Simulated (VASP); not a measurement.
W, 8 atoms in the cell. It takes space group Pm-3n (No. 223, cubic). The conventional cell has a = 5.001 Å, b = 5.001 Å, c = 5.001 Å, α = 90.00°, β = 90.00°, γ = 90.00°. W (site symmetry -4m2) has 14 W at 2.50 to 3.06 Å within 3.3 Å. Within 3.7 Å of W (site symmetry m-3) lie 12 W at 2.80 Å. 

```yaml
Program: VASP 6.6.1
Task: relaxation of cell and atoms
Functional: LDA
Potentials_or_basis: VASP PAW LDA potentials, release 64 (W_sv)
Cutoff: 500 eV
k_mesh: 6 × 6 × 6
Occupations: gaussian, width 0.1 eV
Spin: no spin polarisation
Dipole_correction: no
Further_INCAR_settings: ALGO = Normal; EDIFF = 1e-07; IBRION = 2; EDIFFG = -0.002; NSW = 100; ISIF = 3
```

Potentials or basis: VASP PAW LDA potentials, release 64 (W_sv).

Command:

```console
$ cat potpaw_LDA.64/W_sv/POTCAR > POTCAR
$ mpirun -np 1 vasp_std > vasp.out
```

Hardware: 1 thread of Oxide Virtual Turin-like Processor, with other jobs on the host.

Problem. How long does it take, and how much memory?

Solution. Run time: 7.6 min on 1 thread of Oxide Virtual Turin-like Processor (shared host), peak memory 0.21 GiB. Counts: scf iterations 41, k points 20, ion steps 4.
